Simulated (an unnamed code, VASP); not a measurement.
**Cs2Cd: VASP beside the unnamed code**

```
Cs Cd
1.0
     0.00000    4.13452    4.13452
     4.13452    0.00000    4.13452
     4.13452    4.13452    0.00000
Cs Cd
2 1
Direct
  0.25000 0.25000 0.25000
  0.75000 0.75000 0.75000
  0.50000 0.50000 0.50000
```

Alike in both runs: task relaxation of cell and atoms; functional PBE; k mesh 4 × 4 × 4; occupations gaussian, width 0.1 eV; no spin polarisation.

```csv
,VASP,unnamed code
version,VASP 6.6.1,unnamed code
potentials or method,"VASP PAW PBE potentials, release 64 (Cs_sv, Cd), cutoff 600 eV","scalar-relativistic, plane waves, PAW"
valence electrons in the cell,30,38
```

VASP gave:

```
gap on the k mesh at the Fermi level, each at its own relaxed structure (eV) : none
relaxed volume (Å³/atom)                                                     : 71.63
relaxed cell length with the largest relative difference (Å)                 : 6.723
```

Q: Which values does the unnamed code return?

A: gap on the k mesh at the Fermi level, each at its own relaxed structure (eV): none; relaxed volume (Å³/atom): 68.66; relaxed cell length with the largest relative difference (Å): 6.629.

A gap of «none» marks a metal or a gap that the smearing closes. VASP's potentials hold 30 valence electrons a cell and the unnamed code's 38, so a difference there can come from the potentials and not from the codes.

Spin-orbit coupling is off throughout. Noted on VASP's run: the volume moved by over 15 %.

Cost of the runs:

|  | VASP | unnamed code |
| --- | --- | --- |
| wall time | not given | 12 s |
| run on | 1 core | 1 thread |
| processor | AMD EPYC 7571 | Arm Neoverse V1 |
| launch command | `mpirun -np 1 vasp_std > vasp.out` | `dft run input.yaml --threads 1 --pin off --max-ram 2048MiB --backend cpu --events-out ev --progress --plain --runs-dir out` |

Each run was timed once on a host shared with other jobs, which can slow it. The unnamed code's time covers its whole relaxation, of 5 steps. The unnamed code was a development build.
